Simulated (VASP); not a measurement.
# BeZn14O16 (a cell with a defect) in VASP: further runs

The runs below take BeZn14O16 (a cell with a defect) through single point, with PBE.

Everything below comes from runs of VASP 6.6.1. Logs are shortened: lines on timing, memory, paths and dates and some standing lists are left out, and cuts for length are marked.

## 1. The cell of the first run

The cell holds a defect, 31 atoms: a = 6.560 Å, b = 6.560 Å, c = 10.588 Å, α = 90.00°, β = 90.00°, γ = 120.00°.

## 2. Single point, PBE

File INCAR:

```
SYSTEM = BeZn14O16
PREC = Accurate ; ENCUT = 520
EDIFF = 1E-6 ; ISMEAR = -1
SIGMA = 0.01 ; LREAL = Auto
LASPH = .TRUE. ; NELM = 120
ALGO = Normal ; ISIF = 2
LWAVE = .FALSE. ; LCHARG = .TRUE.
GGA = PE ; LELF = .TRUE.
LVHAR = .TRUE. ; NBANDS = 154
NELECT = 268.0 ; GGA_COMPAT = .FALSE.
```

File KPOINTS:

```
Automatic mesh
0
G
  1 1 1
  0 0 0
```

File POSCAR:

```
BeZn14O16
1.0
    6.5598299800      0.0000000000      0.0000000000
   -3.2799149900      5.6809794100      0.0000000000
    0.0000000000      0.0000000000     10.5880969600
Be Zn O
1 14 16
Direct
    0.4146485736      0.1605224969      0.3086068264
    0.1593922381      0.3155621365     -0.0014969640
    0.3269283929      0.1520239624      0.7393519373
    0.1674873972      0.3136218021      0.4887955805
    0.3377375417      0.6660867303      0.2460173920
    0.1807377217      0.8368310562      0.0242577114
    0.3285658949      0.6553808298      0.7467969013
    0.1694182339      0.8279116435      0.4879985534
    0.8339563678      0.2026601255      0.2655188190
    0.6718117953      0.3215294174     -0.0471433159
    0.8338457761      0.1564145785      0.7334844996
    0.8399540255      0.6937962129      0.2555602778
    0.6614325193      0.8179043902     -0.0034582230
    0.8419891458      0.6735755798      0.7477585472
    0.6669244734      0.8450905475      0.4921110016
    0.3498569224      0.1636033037      0.4467545979
    0.1195033480      0.3701155819      0.1700975167
    0.3245557919      0.1522404743      0.9415491790
    0.1682725031      0.3235931461      0.6817959854
    0.3333266295      0.6517809224      0.4336246653
    0.2170759871      0.8940099292      0.2156297783
    0.3278994946      0.6601780660      0.9332361648
    0.1656798542      0.8217544305      0.6800984187
    0.8366729509      0.1777214679      0.4502612715
    0.6341568466      0.3422335938      0.2410626772
    0.8350725686      0.1392240568      0.9250532024
    0.6669427954      0.3323678654      0.7559113815
    0.8604435414      0.7260195298      0.4329685511
    0.6677907124      0.8388764782      0.1797371149
    0.8539253903      0.6702809014      0.9502389370
    0.6607134284      0.8193787838      0.6838605679
```

Potentials or basis: VASP PAW PBE potentials, release 64 (Be, Zn, O).

Command:

```sh
cat potpaw_PBE.64/Be/POTCAR potpaw_PBE.64/Zn/POTCAR potpaw_PBE.64/O/POTCAR > POTCAR
mpirun -np 1 vasp_gam > vasp.out
```

OUTCAR:

```text
SYSTEM = BeZn14O16
   PREC = Accurate
   ENCUT = 520
   EDIFF = 1E-6
   ISMEAR = -1
   LREAL = Auto
   LASPH = .TRUE.
   NELM = 120
   ISIF = 2
   GGA = PE
   NELECT = 268.0

 ion  position               nearest neighbor table
   1  0.415  0.161  0.309-  25 1.51  16 1.53  21 1.85   9 2.66
   2  0.159  0.316  0.999-  17 1.90  18 1.96  26 2.00  22 2.08
   3  0.327  0.152  0.739-  27 1.94  19 1.97  23 1.98  18 2.14  10 2.99
   4  0.167  0.314  0.489-  24 1.93  16 1.94  20 2.01  19 2.04
   5  0.338  0.666  0.246-  17 1.92  20 1.99  29 2.00  21 2.04   6 3.00
   6  0.181  0.837  0.024-  18 2.00  30 2.02  21 2.05  22 2.08   5 3.00
   7  0.329  0.655  0.747-  22 1.97  23 2.00  31 2.00  19 2.01
   8  0.169  0.828  0.488-  28 1.88  16 1.96  20 2.02  23 2.03
   9  0.834  0.203  0.266-  17 1.92  25 1.96  24 1.96  29 2.26   1 2.66
  10  0.672  0.322  0.953-  18 1.98  30 1.98  26 1.99  27 2.09  14 2.95  11 2.97   3 2.99
  11  0.834  0.156  0.733-  27 1.96  19 1.98  31 1.99  26 2.03  10 2.97
  12  0.840  0.694  0.256-  28 1.89  29 1.97  25 2.01  21 2.19
  13  0.661  0.818  0.997-  29 1.94  26 1.98  30 2.00  22 2.01
  14  0.842  0.674  0.748-  27 1.94  23 1.98  31 1.98  30 2.15  10 2.95
  15  0.667  0.845  0.492-  28 1.90  24 1.94  20 2.00  31 2.04
  16  0.350  0.164  0.447-   1 1.53   4 1.94   8 1.96
  17  0.120  0.370  0.170-   2 1.90   9 1.92   5 1.92
  18  0.325  0.152  0.942-   2 1.96  10 1.98   6 2.00   3 2.14
  19  0.168  0.324  0.682-   3 1.97  11 1.98   7 2.01   4 2.04
  20  0.333  0.652  0.434-   5 1.99  15 2.00   4 2.01   8 2.02
  21  0.217  0.894  0.216-   1 1.85   5 2.04   6 2.05  12 2.19
  22  0.328  0.660  0.933-   7 1.97  13 2.01   2 2.08   6 2.08
  23  0.166  0.822  0.680-  14 1.98   3 1.98   7 2.00   8 2.03
  24  0.837  0.178  0.450-   4 1.93  15 1.94   9 1.96
  25  0.634  0.342  0.241-   1 1.51   9 1.96  12 2.01
  26  0.835  0.139  0.925-  13 1.98  10 1.99   2 2.00  11 2.03
  27  0.667  0.332  0.756-  14 1.94   3 1.94  11 1.96  10 2.09
  28  0.860  0.726  0.433-   8 1.88  12 1.89  15 1.90
  29  0.668  0.839  0.180-  13 1.94  12 1.97   5 2.00   9 2.26
  30  0.854  0.670  0.950-  10 1.98  13 2.00   6 2.02  14 2.15
  31  0.661  0.819  0.684-  14 1.98  11 1.99   7 2.00  15 2.04

  LATTYP: Found a hexagonal cell.
 ALAT       =     6.5598299800
 C/A-ratio  =     1.6140810040

  Lattice vectors:

 A1 = (   6.5598299800,   0.0000000000,   0.0000000000)
 A2 = (  -3.2799149900,   5.6809794100,   0.0000000000)
 A3 = (   0.0000000000,   0.0000000000,  10.5880969600)

Analysis of symmetry for initial positions (statically):
=====================================================================
 Subroutine PRICEL returns:
 Original cell was already a primitive cell.

 Routine SETGRP: Setting up the symmetry group for a
 hexagonal supercell.

 Subroutine GETGRP returns: Found  1 space group operations
 (whereof  1 operations were pure point group operations)
 out of a pool of 24 trial point group operations.

The static configuration has the point symmetry C_1 .

Analysis of symmetry for dynamics (positions and initial velocities):
=====================================================================
 Subroutine PRICEL returns:
 Original cell was already a primitive cell.

 Routine SETGRP: Setting up the symmetry group for a
 hexagonal supercell.

 Subroutine GETGRP returns: Found  1 space group operations
 (whereof  1 operations were pure point group operations)
 out of a pool of 24 trial point group operations.

The dynamic configuration has the point symmetry C_1 .

 Subroutine INISYM returns: Found  1 space group operations
 (whereof  1 operations are pure point group operations),
 and found     1 'primitive' translations

----------------------------------------------------------------------------------------

                                     Primitive cell

  volume of cell :     394.5788

  direct lattice vectors                    reciprocal lattice vectors
     6.559829980  0.000000000  0.000000000     0.152442975  0.088012993  0.000000000
    -3.279914990  5.680979410  0.000000000     0.000000000  0.176025986  0.000000000
     0.000000000  0.000000000 10.588096960     0.000000000  0.000000000  0.094445678

  length of vectors
     6.559829980  6.559829982 10.588096960     0.176025986  0.176025986  0.094445678

  position of ions in fractional coordinates (direct lattice)
     0.414648574  0.160522497  0.308606826
     0.159392238  0.315562136  0.998503036
     0.326928393  0.152023962  0.739351937
     0.167487397  0.313621802  0.488795581
     0.337737542  0.666086730  0.246017392
     0.180737722  0.836831056  0.024257711
[... 23 lines left out ...]
     0.853925390  0.670280901  0.950238937
     0.660713428  0.819378784  0.683860568

  ion indices of the primitive-cell ions
   primitive index   ion index
                 1           1
                 2           2
                 3           3
                 4           4
                 5           5
                 6           6
[... 23 lines left out ...]
                30          30
                31          31

----------------------------------------------------------------------------------------

 KPOINTS: Automatic mesh

Automatic generation of k-mesh.
 Grid dimensions read from file:
 generate k-points for:    1    1    1

 Generating k-lattice:

  Cartesian coordinates                     Fractional coordinates (reciprocal lattice)
     0.152442975  0.088012993  0.000000000     1.000000000  0.000000000  0.000000000
     0.000000000  0.176025986  0.000000000     0.000000000  1.000000000  0.000000000
     0.000000000  0.000000000  0.094445678     0.000000000  0.000000000  1.000000000

  Length of vectors
     0.176025986  0.176025986  0.094445678

  Shift w.r.t. Gamma in fractional coordinates (k-lattice)
     0.000000000  0.000000000  0.000000000

 Subroutine IBZKPT returns following result:
 ===========================================

 Found      1 irreducible k-points:

 Following reciprocal coordinates:
            Coordinates               Weight
  0.000000  0.000000  0.000000      1.000000
   k-points           NKPTS =      1   k-points in BZ     NKDIM =      1   number of bands    NBANDS=    154
   number of dos      NEDOS =    301   number of ions     NIONS =     31
   total plane-waves  NPLWV = 200000
   dimension x,y,z NGX =    50 NGY =   50 NGZ =   80
   dimension x,y,z NGXF=   100 NGYF=  100 NGZF=  160
   ions per type =               1  14  16
   NGX,Y,Z   is equivalent  to a cutoff of  12.67, 12.67, 12.56 a.u.
   NGXF,Y,Z  is equivalent  to a cutoff of  25.34, 25.34, 25.12 a.u.
 SYSTEM =  BeZn14O16
   PREC   = accura    normal or accurate (medium, high low for compatibility)
   ISTART =      0    job   : 0-new  1-cont  2-samecut
   ICHARG =      2    charge: 1-file 2-atom 10-const
   ISPIN  =      1    spin polarized calculation?
   LNONCOLLINEAR =      F non collinear calculations
   LSORBIT =      F    spin-orbit coupling
   LASPH  =      T    aspherical Exc in radial PAW
   ENCUT  =  520.0 eV  38.22 Ry    6.18 a.u.  12.20 12.20 19.69*2*pi/ulx,y,z
   NELM   =    120;   NELMIN=  2; NELMDL= -5     # of ELM steps
   EDIFF  = 0.1E-05   stopping-criterion for ELM
   LREAL  =      T    real-space projection
   EDIFFG = 0.1E-04   stopping-criterion for IOM
   NSW    =      0    number of steps for IOM
   IBRION =     -1    ionic relax: 0-MD 1-quasi-New 2-CG
   NFREE  =      0    steps in history (QN), initial steepest desc. (CG)
   ISIF   =      2    stress and relaxation
   ISYM   =      2    0-nonsym 1-usesym 2-fastsym
   POTIM  = 0.5000    time-step for ionic-motion
   TEBEG  =    0.0;   TEEND  =   0.0 temperature during run
   PSTRESS=    0.0 pullay stress
   NELECT =     268.0000    total number of electrons
   NUPDOWN=      -1.0000    fix difference up-down
   EMIN   =  10.00;   EMAX   =-10.00  energy-range for DOS
   EFERMI =   0.00;   METHOD = LEGACY
   ISMEAR =    -1;   SIGMA  =   0.01  broadening in eV -4-tet -1-fermi 0-gaus
   EFERMI_NEDOS =   21; number of points for ismear=-14 and -15
   IALGO  =     38    algorithm
   IMIX   =      4    mixing-type and parameters
     AMIX     =   0.40;   BMIX     =  1.00
     AMIX_MAG =   1.60;   BMIX_MAG =  1.00
  volume/ion in A,a.u.               =      12.73        85.90
  Fermi-wavevector in a.u.,A,eV,Ry     =   1.439048  2.719406 28.175738  2.070858
  Thomas-Fermi vector in A             =   2.557947
   LORBIT       =      0    0 simple, 1 ext, 2 COOP (PROOUT), +10 PAW based schemes
   GGA     = PE    functional components
   LHFCALC =     F    Hartree Fock is set to
   AEXX    =    0.0000 exact exchange contribution
   IVDW    =     0    specifies the selected vdW correction
   LEPSILON=     F    determine dielectric tensor
   LRPA    =     F    only Hartree local field effects (RPA)
 non-spin polarized calculation
  energy-cutoff  :      520.00
  volume of cell :      394.58
 maximum number of plane-waves:      5306
 NGX is ok and might be reduce to    50
   NGX = 25   NGY = 25   NGZ = 39

 number of electron     268.0000002 magnetization

 Free energy of the ion-electron system (eV)
  ---------------------------------------------------
  ext. energy  EPLUGINS =         0.00000000
  ---------------------------------------------------
  free energy    TOTEN  =      -133.48692336 eV

  energy without entropy =     -133.48692249  energy(sigma->0) =     -133.48692293

 E-fermi :   1.4523     XC(G=0): -10.3448

 val. band max:        1.3183066134   @ k =   0.0000   0.0000   0.0000
 cond. band min:       1.5862453497   @ k =   0.0000   0.0000   0.0000
 fundamental gap:      0.2679387363
 Fermi energy:         1.4522760706

 k-point     1 :       0.0000    0.0000    0.0000
  band No.  band energies     occupation
      1     -17.2922      2.00000
      2     -16.8817      2.00000
      3     -16.7442      2.00000
      4     -16.7035      2.00000
      5     -16.6460      2.00000
      6     -16.4990      2.00000
[... 138 lines left out ...]
    145       6.8044      0.00000
    146       6.9226      0.00000
 [bands above 146 left out]

------------------------ aborting loop because EDIFF is reached ----------------------------------------

  FORCE on cell =-STRESS in cart. coord.  units (eV):
  Direction    XX          YY          ZZ          XY          YZ          ZX
  --------------------------------------------------------------------------------------
  -------------------------------------------------------------------------------------
  Total       24.1606007     20.3448787     10.4504323     -0.8903338     -3.3246898      0.5297511
  in kB       98.1035227     82.6098776     42.4337224     -3.6151784    -13.4998209      2.1510411
  external PRESSURE =      74.3823742 kB  Pullay stress =       0.0000000 kB

 VOLUME and BASIS-vectors are now :
 -----------------------------------------------------------------------------
  energy-cutoff  :      520.00
  volume of cell :      394.58
      direct lattice vectors                 reciprocal lattice vectors
     6.559829980  0.000000000  0.000000000     0.152442975  0.088012993  0.000000000
    -3.279914990  5.680979410  0.000000000     0.000000000  0.176025986  0.000000000
     0.000000000  0.000000000 10.588096960     0.000000000  0.000000000  0.094445678

 POSITION                                       TOTAL-FORCE (eV/Angst)
 -----------------------------------------------------------------------------------
      2.19352      0.91192      3.26756        -0.500018     -0.355498     -0.716983
      0.01057      1.79270     10.57225         0.008574      0.094465      0.031461
      1.64597      0.86365      7.82833        -0.031847      0.023909      0.261168
      0.07004      1.78168      5.17541         0.081989     -0.023660     -0.028147
      0.03079      3.78403      2.60486         0.038277      0.194742      0.050020
     -1.55913      4.75402      0.25684         0.043685      0.082892      0.166112
[... 23 lines left out ...]
      3.40314      3.80785     10.06122         0.033856     -0.008416      0.076651
      1.64668      4.65487      7.24078        -0.000783      0.061851      0.022896
 -----------------------------------------------------------------------------------
    total drift:                               -0.015896     -0.004165      0.008384

  FREE ENERGIE OF THE ION-ELECTRON SYSTEM (eV)
  ---------------------------------------------------
  free  energy   TOTEN  =      -133.4869233629 eV

  energy  without entropy=     -133.4869224877  energy(sigma->0) =     -133.48692293
```

Wall time 2.8 min (1 thread of AMD EPYC 7R43 (Zen 3), shared host); peak memory 0.41 GiB.

What came out:

| Quantity | Value |
| --- | --- |
| Free energy | -133.4869 eV |
| Largest force | 0.944 eV/Å |

Forces in eV/Å, atoms in the order of the input:
```
Be  -0.500 -0.355 -0.717
Zn   0.009  0.094  0.031
Zn  -0.032  0.024  0.261
Zn   0.082 -0.024 -0.028
Zn   0.038  0.195  0.050
Zn   0.044  0.083  0.166
Zn  -0.003 -0.013  0.070
Zn   0.029 -0.073  0.131
Zn   0.094 -0.396  0.100
Zn  -0.013  0.010  0.134
Zn  -0.010  0.018  0.012
Zn   0.167 -0.198  0.043
Zn   0.026  0.075  0.054
Zn   0.005  0.036  0.036
Zn   0.036 -0.062  0.046
O   -0.030 -0.135 -0.578
O   -0.165  0.165  0.053
O   -0.025  0.022 -0.178
O    0.019  0.039 -0.032
O    0.000  0.052  0.078
O    0.044  0.416  0.148
O    0.030  0.057  0.100
O    0.023  0.069  0.065
O    0.123 -0.048 -0.045
O   -0.122 -0.176 -0.360
O   -0.032  0.052  0.029
O    0.039  0.011 -0.048
O    0.021 -0.172  0.148
O    0.069  0.182  0.132
O    0.034 -0.008  0.077
O   -0.001  0.062  0.023
```

Caveat: the k points lie up to 1.11 Å⁻¹ apart; the cell carries a net charge on a neutralising background, which shifts energy and pressure; the cell is charged against a uniform background, so pressure and absolute levels hang on convention.

(Continued in part 2 of 3.)
